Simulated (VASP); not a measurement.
# Al2InN3 (Imm2) in VASP: settings compared

Aim: see how the results for Al2InN3 move with the level of theory and the settings. Levels: r2SCAN, PBE. Tasks: single point.

All numbers are computed with VASP 6.6.1; they aren't measurements. Logs are shortened: lines on timing, memory, paths and dates and some standing lists are left out, and cuts for length are marked.

**1. The cell of the first run**

The structure is orthorhombic, space group Imm2 (No. 44). The conventional cell has a = 3.275 Å, b = 9.906 Å, c = 4.669 Å, α = 90.00°, β = 90.00°, γ = 90.00°. Al (site symmetry m) has 4 N at 1.92 to 1.95 Å within 2.5 Å. Within 2.6 Å of N (site symmetry m) lie 3 Al at 1.93 to 1.95 Å and 1 In at 2.21 Å. Within 2.5 Å of N (site symmetry mm2) lie 2 Al at 1.92 Å and 2 In at 2.18 Å. Within 2.9 Å of In (site symmetry mm2) lie 4 N at 2.18 to 2.21 Å.

**2. Single point, r2SCAN (12.62 Å³/atom)**

The input, POSCAR:

```
Al2InN3
1.0
   -1.6372727658      4.9529322152      2.3345300839
    1.6372727658     -4.9529322152      2.3345300839
    1.6372727658      4.9529322152     -2.3345300839
Al N In
2 3 1
Direct
    0.6716143814      1.0012197469      0.6703946345
    0.3308251124      0.0012197469      0.3296053655
    0.4573393943      0.2741785399      0.1831608544
    0.0910176855      0.2741785399      0.8168391456
    0.6960563204      0.1960563204      0.5000000000
    0.0031471060      0.0031471060      0.0000000000
```

The input, INCAR.step1:

```
PREC     = Accurate       # precision mode
ENCUT    = 520            # plane-wave cutoff, eV
ISMEAR   = 0              # smearing method
SIGMA    = 0.01           # smearing width, eV
LREAL    = F              # projectors in reciprocal space
LASPH    = T              # aspherical terms in the spheres
NELM     = 100            # most SCF steps
NBANDS   = 26             # bands
GGA      = PE             # functional
ALGO     = Normal         # electronic algorithm
EDIFF    = 1E-4           # SCF threshold, eV
LWAVE    = T              # write WAVECAR
LCHARG   = F              # write CHGCAR
```

The input, INCAR.step2:

```
PREC     = Accurate       # precision mode
ENCUT    = 520            # plane-wave cutoff, eV
EDIFF    = 1E-7           # SCF threshold, eV
ISMEAR   = 0              # smearing method
SIGMA    = 0.01           # smearing width, eV
LREAL    = F              # projectors in reciprocal space
LASPH    = T              # aspherical terms in the spheres
NELM     = 100            # most SCF steps
ALGO     = Normal         # electronic algorithm
ISIF     = 2              # what is computed and relaxed
LWAVE    = F              # write WAVECAR
LCHARG   = F              # write CHGCAR
METAGGA  = R2SCAN         # meta-GGA
LMIXTAU  = T            
NBANDS   = 26             # bands
ISTART   = 1
```

The input, KPOINTS:

```
Automatic mesh
0
Gamma
  8 8 8
```

Potentials or basis: VASP PAW PBE potentials, release 64 (Al, N, In_d).

Launch:

```console
$ cat potpaw_PBE.64/Al/POTCAR potpaw_PBE.64/N/POTCAR potpaw_PBE.64/In_d/POTCAR > POTCAR
$ cp INCAR.step1 INCAR
$ mpirun -np 1 vasp_std > vasp.out
$ cp INCAR.step2 INCAR
$ mpirun -np 1 vasp_std > vasp.out
```

OUTCAR:

```text
PREC = Accurate
   ENCUT = 520
   EDIFF = 1E-7
   ISMEAR = 0
   LREAL = F
   LASPH = T
   NELM = 100
   ISIF = 2
   METAGGA = R2SCAN
   ISTART = 1

 ion  position               nearest neighbor table
   1  0.672  0.001  0.670-   5 1.92   4 1.93   3 1.95   3 1.95   2 3.26   2 3.26   2 3.26   2 3.26
                             6 3.27   6 3.31   6 3.31   6 3.32   6 3.32
   2  0.331  0.001  0.330-   5 1.92   3 1.93   4 1.95   4 1.95   1 3.26   1 3.26   1 3.26   1 3.26
                             6 3.27   6 3.31   6 3.31   6 3.32   6 3.32
   3  0.457  0.274  0.183-   2 1.93   1 1.95   1 1.95   6 2.21
   4  0.091  0.274  0.817-   1 1.93   2 1.95   2 1.95   6 2.21
   5  0.696  0.196  0.500-   2 1.92   1 1.92   6 2.18   6 2.18
   6  0.003  0.003  0.000-   5 2.18   5 2.18   4 2.21   3 2.21   1 3.27   2 3.27   1 3.31   2 3.31
                             2 3.31   1 3.31   1 3.32   2 3.32   2 3.32   1 3.32

  LATTYP: Found a body centered orthorhombic cell.
 ALAT       =     3.2745455316
 B/A-ratio  =     1.4258650926
 C/A-ratio  =     3.0251112207

  Lattice vectors:

 A1 = (   1.6372727658,  -4.9529322152,  -2.3345300839)
 A2 = (  -1.6372727658,  -4.9529322152,   2.3345300839)
 A3 = (  -1.6372727658,   4.9529322152,  -2.3345300839)

Analysis of symmetry for initial positions (statically):
=====================================================================
 Subroutine PRICEL returns:
 Original cell was already a primitive cell.

 Routine SETGRP: Setting up the symmetry group for a
 body centered orthorhombic supercell.

 Subroutine GETGRP returns: Found  4 space group operations
 (whereof  4 operations were pure point group operations)
 out of a pool of  8 trial point group operations.

The static configuration has the point symmetry C_2v.

Analysis of symmetry for dynamics (positions and initial velocities):
=====================================================================
 Subroutine PRICEL returns:
 Original cell was already a primitive cell.

 Routine SETGRP: Setting up the symmetry group for a
 body centered orthorhombic supercell.

 Subroutine GETGRP returns: Found  4 space group operations
 (whereof  4 operations were pure point group operations)
 out of a pool of  8 trial point group operations.

The dynamic configuration has the point symmetry C_2v.

 Subroutine INISYM returns: Found  4 space group operations
 (whereof  4 operations are pure point group operations),
 and found     1 'primitive' translations

----------------------------------------------------------------------------------------

                                     Primitive cell

  volume of cell :      75.7256

  direct lattice vectors                    reciprocal lattice vectors
    -1.637272766  4.952932215  2.334530084     0.000000000  0.100950301  0.214175865
     1.637272766 -4.952932215  2.334530084     0.305385890  0.000000000  0.214175865
     1.637272766  4.952932215 -2.334530084     0.305385890  0.100950301  0.000000000

  length of vectors
     5.715087957  5.715087957  5.715087957     0.236774713  0.373003811  0.321638780

  position of ions in fractional coordinates (direct lattice)
     0.671614381  0.001219747  0.670394634
     0.330825112  0.001219747  0.329605366
     0.457339394  0.274178540  0.183160854
     0.091017685  0.274178540  0.816839146
     0.696056320  0.196056320  0.500000000
     0.003147106  0.003147106  0.000000000

  ion indices of the primitive-cell ions
   primitive index   ion index
                 1           1
                 2           2
                 3           3
                 4           4
                 5           5
                 6           6

----------------------------------------------------------------------------------------

 KPOINTS: Automatic mesh

Automatic generation of k-mesh.
 Grid dimensions read from file:
 generate k-points for:    8    8    8

 Generating k-lattice:

  Cartesian coordinates                     Fractional coordinates (reciprocal lattice)
     0.000000000  0.012618788  0.026771983     0.125000000  0.000000000 -0.000000000
     0.038173236  0.000000000  0.026771983     0.000000000  0.125000000 -0.000000000
     0.038173236  0.012618788  0.000000000     0.000000000  0.000000000  0.125000000

  Length of vectors
     0.029596839  0.046625476  0.040204848

  Shift w.r.t. Gamma in fractional coordinates (k-lattice)
     0.000000000  0.000000000  0.000000000

 Subroutine IBZKPT returns following result:
 ===========================================

 Found     95 irreducible k-points:

 Following reciprocal coordinates:
            Coordinates               Weight
  0.000000  0.000000  0.000000      1.000000
  0.125000  0.000000  0.000000      4.000000
  0.250000  0.000000  0.000000      4.000000
  0.375000 -0.000000  0.000000      4.000000
  0.500000  0.000000  0.000000      2.000000
  0.000000  0.125000  0.000000      4.000000
[... 16 lines left out ...]
  0.125000  0.375000  0.000000      8.000000
  0.250000  0.375000  0.000000      8.000000
 [... further k-points ...]
   k-points           NKPTS =     95   k-points in BZ     NKDIM =     95   number of bands    NBANDS=     26
   number of dos      NEDOS =    301   number of ions     NIONS =      6
   total plane-waves  NPLWV = 110592
   dimension x,y,z NGX =    48 NGY =   48 NGZ =   48
   dimension x,y,z NGXF=    96 NGYF=   96 NGZF=   96
   ions per type =               2   3   1
   NGX,Y,Z   is equivalent  to a cutoff of  13.96, 13.96, 13.96 a.u.
   NGXF,Y,Z  is equivalent  to a cutoff of  27.93, 27.93, 27.93 a.u.
 SYSTEM =  unknown system
   PREC   = accura    normal or accurate (medium, high low for compatibility)
   ISTART =      1    job   : 0-new  1-cont  2-samecut
   ICHARG =      0    charge: 1-file 2-atom 10-const
   ISPIN  =      1    spin polarized calculation?
   LNONCOLLINEAR =      F non collinear calculations
   LSORBIT =      F    spin-orbit coupling
   LASPH  =      T    aspherical Exc in radial PAW
   ENCUT  =  520.0 eV  38.22 Ry    6.18 a.u.  10.63 10.63 10.63*2*pi/ulx,y,z
   NELM   =    100;   NELMIN=  2; NELMDL=  0     # of ELM steps
   EDIFF  = 0.1E-06   stopping-criterion for ELM
   LREAL  =      F    real-space projection
   EDIFFG = 0.1E-05   stopping-criterion for IOM
   NSW    =      0    number of steps for IOM
   IBRION =     -1    ionic relax: 0-MD 1-quasi-New 2-CG
   NFREE  =      0    steps in history (QN), initial steepest desc. (CG)
   ISIF   =      2    stress and relaxation
   ISYM   =      2    0-nonsym 1-usesym 2-fastsym
   POTIM  = 0.5000    time-step for ionic-motion
   TEBEG  =    0.0;   TEEND  =   0.0 temperature during run
   PSTRESS=    0.0 pullay stress
   NELECT =      34.0000    total number of electrons
   NUPDOWN=      -1.0000    fix difference up-down
   EMIN   =  10.00;   EMAX   =-10.00  energy-range for DOS
   EFERMI =   0.00;   METHOD = LEGACY
   ISMEAR =     0;   SIGMA  =   0.01  broadening in eV -4-tet -1-fermi 0-gaus
   EFERMI_NEDOS =   21; number of points for ismear=-14 and -15
   IALGO  =     38    algorithm
   IMIX   =      4    mixing-type and parameters
     AMIX     =   0.40;   BMIX     =  1.00
     AMIX_MAG =   1.60;   BMIX_MAG =  1.00
  volume/ion in A,a.u.               =      12.62        85.17
  Fermi-wavevector in a.u.,A,eV,Ry     =   1.253584  2.368931 21.381193  1.571473
  Thomas-Fermi vector in A             =   2.387430
   LORBIT       =      0    0 simple, 1 ext, 2 COOP (PROOUT), +10 PAW based schemes
   METAGGA = R2SCAN    functional components
   LHFCALC =     F    Hartree Fock is set to
   AEXX    =    0.0000 exact exchange contribution
   IVDW    =     0    specifies the selected vdW correction
   LEPSILON=     F    determine dielectric tensor
   LRPA    =     F    only Hartree local field effects (RPA)
 non-spin polarized calculation
 Gauss-broadening in eV      SIGMA  =   0.01
  energy-cutoff  :      520.00
  volume of cell :       75.73
 maximum number of plane-waves:      2060
 NGX is ok and might be reduce to    48
   NGX = 21   NGY = 21   NGZ = 21

 number of electron      33.9999999 magnetization

 Free energy of the ion-electron system (eV)
  ---------------------------------------------------
  ext. energy  EPLUGINS =         0.00000000
  ---------------------------------------------------
  free energy    TOTEN  =       -69.96930605 eV

  energy without entropy =      -69.96930605  energy(sigma->0) =      -69.96930605

 E-fermi :   5.8953     XC(G=0): -11.2638

 val. band max:        5.8140321521   @ k =   0.5000   0.5000   0.5000
 cond. band min:       7.7126979615   @ k =   0.0000   0.0000   0.0000
 fundamental gap:      1.8986658093
 Fermi energy:         5.8952550006

 k-point     1 :       0.0000    0.0000    0.0000
  band No.  band energies     occupation
      1      -9.7576      2.00000
      2      -8.9221      2.00000
      3      -8.6306      2.00000
      4      -7.7143      2.00000
      5      -7.7132      2.00000
      6      -7.5749      2.00000
[... 18 lines left out ...]
     25      17.2722      0.00000
     26      17.8529      0.00000

 k-point     2 :       0.1250    0.0000    0.0000
  band No.  band energies     occupation
      1      -9.7042      2.00000
      2      -8.8982      2.00000
      3      -8.6539      2.00000
      4      -7.7146      2.00000
      5      -7.7105      2.00000
      6      -7.5746      2.00000
[... 18 lines left out ...]
     25      17.2601      0.00000
     26      17.6890      0.00000

 k-point     3 :       0.2500    0.0000    0.0000
  band No.  band energies     occupation
      1      -9.5659      2.00000
      2      -8.8803      2.00000
      3      -8.6502      2.00000
      4      -7.7181      2.00000
      5      -7.7012      2.00000
      6      -7.5738      2.00000
[... 572 lines left out ...]
 k-point    23 :       0.1250    0.3750    0.0000
  band No.  band energies     occupation
      1      -9.2491      2.00000
      2      -8.7008      2.00000
      3      -8.5118      2.00000
      4      -7.7246      2.00000
      5      -7.5425      2.00000
      6      -7.1873      2.00000
[... 18 lines left out ...]
     25      16.2755      0.00000
     26      16.9767      0.00000

 k-point    24 :       0.2500    0.3750    0.0000
  band No.  band energies     occupation
      1      -9.2281      2.00000
      2      -8.7347      2.00000
      3      -8.4717      2.00000
      4      -7.7259      2.00000
      5      -7.5512      2.00000
      6      -7.1601      2.00000
[... 18 lines left out ...]
     25      16.4291      0.00000
     26      16.8283      0.00000

 [... further k-points ...]
[... 5 lines left out ...]
  --------------------------------------------------------------------------------------
  -------------------------------------------------------------------------------------
  Total       -4.4977308     -4.6343787     -4.5619292      0.0000000      0.0000000      0.0000000
  in kB      -95.1614730    -98.0526220    -96.5197597      0.0000000      0.0000000      0.0000000
  external PRESSURE =     -96.5779516 kB  Pullay stress =       0.0000000 kB

 VOLUME and BASIS-vectors are now :
 -----------------------------------------------------------------------------
  energy-cutoff  :      520.00
  volume of cell :       75.73
      direct lattice vectors                 reciprocal lattice vectors
    -1.637272766  4.952932215  2.334530084     0.000000000  0.100950301  0.214175865
     1.637272766 -4.952932215  2.334530084     0.305385890  0.000000000  0.214175865
     1.637272766  4.952932215 -2.334530084     0.305385890  0.100950301  0.000000000

 POSITION                                       TOTAL-FORCE (eV/Angst)
 -----------------------------------------------------------------------------------
      0.00000      6.64084      0.00570         0.000000     -0.022156      0.065880
      0.00000      3.26503      0.00570         0.000000      0.022156      0.065880
      0.00000      1.81437      1.28016         0.000000      0.032480     -0.017891
      1.63727      3.13857     -1.05437         0.000000     -0.032480     -0.017891
     -0.00000      4.95293      0.91540         0.000000     -0.000000      0.030823
      0.00000      0.00000      0.01469        -0.000000      0.000000     -0.126802
 -----------------------------------------------------------------------------------
    total drift:                                0.000018      0.000066      0.000347

  FREE ENERGIE OF THE ION-ELECTRON SYSTEM (eV)
  ---------------------------------------------------
  free  energy   TOTEN  =       -69.9693060512 eV

  energy  without entropy=      -69.9693060512  energy(sigma->0) =      -69.96930605
```

It took 14 min on 1 thread of Intel Xeon 6975P-C (Granite Rapids), shared host; peak memory 0.47 GiB.

Results:

* Free energy: -69.9693 eV
* Pressure: -9.7 GPa
* Largest force: 0.127 eV/Å
* Band gap on the k mesh: 1.90 eV (least direct gap 1.97 eV)

Forces on the atoms (eV/Å):
```
Al   0.000 -0.022  0.066
Al   0.000  0.022  0.066
N    0.000  0.032 -0.018
N    0.000 -0.032 -0.018
N    0.000  0.000  0.031
In   0.000  0.000 -0.127
```

Caveat: the cell stands under tension; the PAW data sets were made with another functional, which shifts forces and pressure a little; spin-orbit coupling is left out, which moves the levels of the heavy elements.

(Continued in part 2 of 2.)
